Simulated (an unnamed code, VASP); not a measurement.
**Si in VASP and in the unnamed code**

```
Si
1.0
     3.66074    0.00000    0.00000
    -1.83037    3.17030    0.00000
     0.00000    0.00000    6.78226
Si
4
Direct
  0.33333 0.66667 0.07735
  0.66667 0.33333 0.57735
  0.33333 0.66667 0.42265
  0.66667 0.33333 0.92265
```

Alike in both runs: task single point; functional LDA; k mesh 12 × 12 × 6; occupations gaussian, width 0.03 eV; no spin polarisation.

|  | VASP | unnamed code |
| --- | --- | --- |
| version | VASP 6.6.1 | unnamed code |
| potentials or method | VASP PAW LDA potentials, release 64 (Si) | scalar-relativistic, plane waves, PAW |
| plane-wave cutoff (eV) | 520 | 420 |
| valence electrons in the cell | 16 | 16 |

```csv
,VASP,unnamed code,unnamed code less VASP
gap on the k mesh at the Fermi level (eV),none,none,-
pressure (GPa),-1.5,-1.5,-0.05
"traceless stress, the component that is largest in VASP (GPa)",-9.14,-9.08,+0.065
rms of the force components (eV/Å),0.791,0.795,+0.0034
```

The unnamed code warns that its potentials were made for another functional, while VASP's fit it. LDA's correlation is that of Perdew and Zunger in VASP and of Perdew and Wang (1992) in the unnamed code. Atom by atom the forces differ by 0.003 eV/Å (rms over components). A gap of «none» marks a metal or a gap that the smearing closes.

Run times:

- unnamed code: 4.2 s of wall time on 2 threads of an Arm Neoverse N1, started by `dft run input.yaml --threads 2 --pin off --max-ram 4096MiB --backend cpu --events-out ev --progress --plain --runs-dir out`.

Each run was timed once on a shared host, so it is rough. A time includes anything else that the run computed. The unnamed code was a development build.
